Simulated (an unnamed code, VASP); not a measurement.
Two plane-wave programs on MgH2

INCAR

```
SYSTEM = MgH2
ALGO     = Normal         ! electronic algorithm
EDIFF    = 1E-6           ! SCF threshold, eV
ENCUT    = 520            ! plane-wave cutoff, eV
GGA      = PE             ! functional
ISIF     = 2              ! what is computed and relaxed
ISMEAR   = 0              ! smearing method
LASPH    = .True.         ! aspherical terms in the spheres
LCHARG   = .False.        ! write CHGCAR
LREAL    = .False.        ! projectors in reciprocal space
LWAVE    = .False.        ! write WAVECAR
NBANDS   = 13             ! bands
NELM     = 80             ! most SCF steps
PREC     = Accurate       ! precision mode
SIGMA    = 0.02           ! smearing width, eV
```

Contents of KPOINTS:

```
k-points
0
Gamma
  8 8 8
  0 0 0
```

POSCAR

```
MgH2
1.0
   -1.9041682961      1.9041682961      4.7322955713
    1.9041682961     -1.9041682961      4.7322955713
    1.9041682961      1.9041682961     -4.7322955713
Mg H
2 4
Direct
    0.0000000000      0.0000000000      0.0000000000
    0.7500000000      0.2500000000      0.5000000000
    0.7899169545      0.7899169545      0.0000000000
    0.9600830455      0.4600830455      0.5000000000
    0.5399169545      0.0399169545      0.5000000000
    0.2100830455      0.2100830455      0.0000000000
```

Input for the unnamed code:

```yaml
crystal:
  lattice:
    - [-1.9041682961, 1.9041682961, 4.7322955713]
    - [1.9041682961, -1.9041682961, 4.7322955713]
    - [1.9041682961, 1.9041682961, -4.7322955713]
  atoms:
    - { symbol: Mg, position: [0.0, 0.0, 0.0] }
    - { symbol: Mg, position: [0.75, 0.25, 0.5] }
    - { symbol: H, position: [0.7899169545, 0.7899169545, 0.0] }
    - { symbol: H, position: [0.9600830455, 0.4600830455, 0.5] }
    - { symbol: H, position: [0.5399169545, 0.0399169545, 0.5] }
    - { symbol: H, position: [0.2100830455, 0.2100830455, 0.0] }
basis:
  ecutwfc: 420
kpoints:
  mp_grid: { grid: [8, 8, 8] }
  band_path:
    path:
      - [[0.0, 0.0, 0.0], [0.0, 0.0, 0.5], [0.25, 0.25, 0.25], [0.0, 0.5, 0.0], [0.0, 0.0, 0.0], [0.5, 0.5, -0.5], [0.29047687, 0.70952313, -0.29047687]]
      - [[-0.29047687, 0.29047687, 0.29047687], [0.0, 0.0, 0.0]]
      - [[0.0, 0.0, 0.5], [-0.08095374, 0.08095374, 0.5]]
      - [[0.5, 0.5, -0.08095374], [0.5, 0.5, -0.5]]
    npoints: 14
hamiltonian:
  xc: pbe
scf:
  occupations: { method: gaussian, width: 0.02 }
  n_extra_bands: 15
output:
  forces: true
  stress: true
  eigenvalues: true
  populations: true
  dos: { projected: true, de: 0.02, nscf_kmesh: { grid: [12, 12, 12] } }
  bader: true
  write_density: true
  write_potential: true
  elf: true
  volumetric_format: npy
```

Alike in both runs: task single point; functional PBE; k mesh 8 × 8 × 8; occupations gaussian, width 0.02 eV; no spin polarisation.

|  | VASP | unnamed code |
| --- | --- | --- |
| version | VASP 6.6.1 | unnamed code |
| potentials or method | VASP PAW PBE potentials, release 64 (Mg, H) | scalar-relativistic, plane waves, PAW |
| plane-wave cutoff (eV) | 520 | 420 |
| valence electrons in the cell | 8 | 24 |

|  | VASP | unnamed code | unnamed code less VASP |
| --- | --- | --- | --- |
| gap on the k mesh at the Fermi level (eV) | 3.50 | 3.52 | +0.014 |
| least direct gap on the mesh (eV) | 4.76 | 4.76 | +0.005 |
| pressure (GPa) | -0.2 | 0.0 | +0.24 |
| traceless stress, the component that is largest in VASP (GPa) | -0.05 | -0.03 | +0.026 |

The functional is the same, so the differences come from potentials, cutoffs and numerics. VASP's potentials hold 8 valence electrons a cell and the unnamed code's 24, so a difference there can come from the potentials and not from the codes.

How long it took:

- unnamed code: 57 s of wall time on 1 thread of an Arm Neoverse V1, started by `dft run input.yaml --threads 1 --pin off --max-ram 2560MiB --backend cpu --events-out ev --progress --plain --runs-dir out`.

Each time is that of a single run on a host shared with other jobs, which can slow it. A run may also have computed things that aren't shown. The unnamed code was a development build.
